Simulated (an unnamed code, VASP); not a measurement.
**AlP in VASP and in the unnamed code**

INCAR

```
PREC = Accurate ; ENCUT = 500
EDIFF = 1E-6 ; ISMEAR = 0
SIGMA = 0.01 ; LREAL = F
LASPH = T ; NELM = 120
ALGO = Normal ; ISIF = 2
LWAVE = F ; LCHARG = T
GGA = PS ; LELF = T
LVHAR = T ; NBANDS = 11
GGA_COMPAT = F
```

Contents of KPOINTS:

```
Automatic mesh
0
Gamma
  8 8 8
```

File POSCAR:

```
AlP
1.0
    0.0000000000      2.7351224707      2.7351224707
    2.7351224707      0.0000000000      2.7351224707
    2.7351224707      2.7351224707      0.0000000000
Al P
1 1
Direct
   -0.0018280717     -0.0018280717     -0.0018280717
    0.7500000000      0.7500000000      0.7500000000
```

Input for the unnamed code:

```yaml
crystal:
  lattice:
    - [0.0, 2.73512247073, 2.73512247073]
    - [2.73512247073, 0.0, 2.73512247073]
    - [2.73512247073, 2.73512247073, 0.0]
  atoms:
    - { symbol: Al, position: [-0.001828071706, -0.001828071706, -0.001828071706] }
    - { symbol: P, position: [0.75, 0.75, 0.75] }
kpoints:
  mp_grid: { grid: [8, 8, 8] }
scf:
  occupations: { method: fixed }
  convergence: { dr2_threshold: 1.0e-10 }
hamiltonian:
  xc: pbesol
  pseudopotentials: { kind: paw }
output:
  forces: true
  stress: true
  eigenstates:
    kpoints:
      - [0.0, 0.0, 0.0]
      - [0.0, -0.5, -0.5]
      - [-0.5, 0.0, -0.5]
      - [-0.5, -0.5, 0.0]
      - [0.0, 0.5, 0.0]
      - [0.5, 0.0, 0.0]
      - [0.0, 0.0, 0.5]
      - [0.5, 0.5, 0.5]
  eigenvalues: true
```

Change from the starting cell: atom 1 moved by [-0.01, -0.01, -0.01] A, PAW files.

Alike in both runs: task single point; functional PBEsol; k mesh 8 × 8 × 8; no spin polarisation.

|  | VASP | unnamed code |
| --- | --- | --- |
| version | VASP 6.6.1 | unnamed code |
| potentials or method | VASP PAW PBE potentials, release 64 (Al, P) | PAW with the unnamed code's default frozen-core files, scalar-relativistic |
| plane-wave cutoff (eV) | 500 | 420 |
| occupations | gaussian, width 0.01 eV | fixed |
| valence electrons in the cell | 8 | 8 |

The unnamed code gave:

```
gap on the k mesh at the Fermi level (eV)                     : 1.42
pressure (GPa)                                                : 0.0
traceless stress, the component that is largest in VASP (GPa) : 0.34
rms of the force components (eV/Å)                            : 0.103
```

Question: Which values does VASP return?

Answer: gap on the k mesh at the Fermi level (eV): 1.42; pressure (GPa): 0.1; traceless stress, the component that is largest in VASP (GPa): 0.34; rms of the force components (eV/Å): 0.103.

VASP's potentials were made for PBE, not for PBEsol. Atom by atom the forces differ by 0.000 eV/Å (rms over components).

Cost of the runs:

- unnamed code: 1.7 s of wall time on 1 thread of an Intel Xeon 6975P-C (Granite Rapids), started by `dft run input.yaml --threads 1 --pin off --max-ram 3072MiB --backend cpu --events-out ev --progress --plain --runs-dir out`.

Each time is that of a single run on a shared host, so it is rough. A run may also have computed things that aren't shown. The unnamed code was a development build.
